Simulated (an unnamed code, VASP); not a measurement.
**TiWN2 in VASP and in the unnamed code**

```
Ti W N
1.0
     2.85494    0.00000    0.00000
    -1.42747    2.47245    0.00000
     0.00000    0.00000    5.63276
Ti W N
1 1 2
Direct
  0.00000 0.00000 0.00000
  0.00000 0.00000 0.50000
  0.33333 0.66667 0.24320
  0.66667 0.33333 0.75680
```

Alike in both runs: functional PBE; k mesh 18 × 18 × 8; occupations gaussian, width 0.1 eV; no spin polarisation.

The unnamed code relaxed the structure, and its values are those at the end. VASP's run is a single point on that final structure, the one shown.

|  | VASP | unnamed code |
| --- | --- | --- |
| version | VASP 6.6.1 | unnamed code |
| potentials or method | VASP PAW PBE potentials, release 64 (Ti_sv, W_sv, N) | scalar-relativistic, plane waves, PAW |
| plane-wave cutoff (eV) | 600 | 420 |
| valence electrons in the cell | 36 | 36 |

The unnamed code gave:

| Item | Value |
| --- | --- |
| gap on the k mesh at the Fermi level (eV) | none |
| pressure (GPa) | 0.0 |
| rms of the force components (eV/Å) | 0.000 |

Task: What did VASP give for the same quantities?

Result: gap on the k mesh at the Fermi level (eV): none; pressure (GPa): 0.8; rms of the force components (eV/Å): 0.015.

A gap of «none» marks a metal or a gap that the smearing closes.

Spin-orbit coupling is off throughout.

Cost of the runs:

- unnamed code: 67 s of wall time on 1 thread of an Arm Neoverse V2, started by `dft run input.yaml --threads 1 --pin off --max-ram 2560MiB --backend cpu --events-out ev --progress --plain --runs-dir out`.

Each time is that of a single run on a shared host, so it is rough. The unnamed code's time covers its whole relaxation, of 6 steps. The unnamed code was a development build. These times show the scale of the cost.
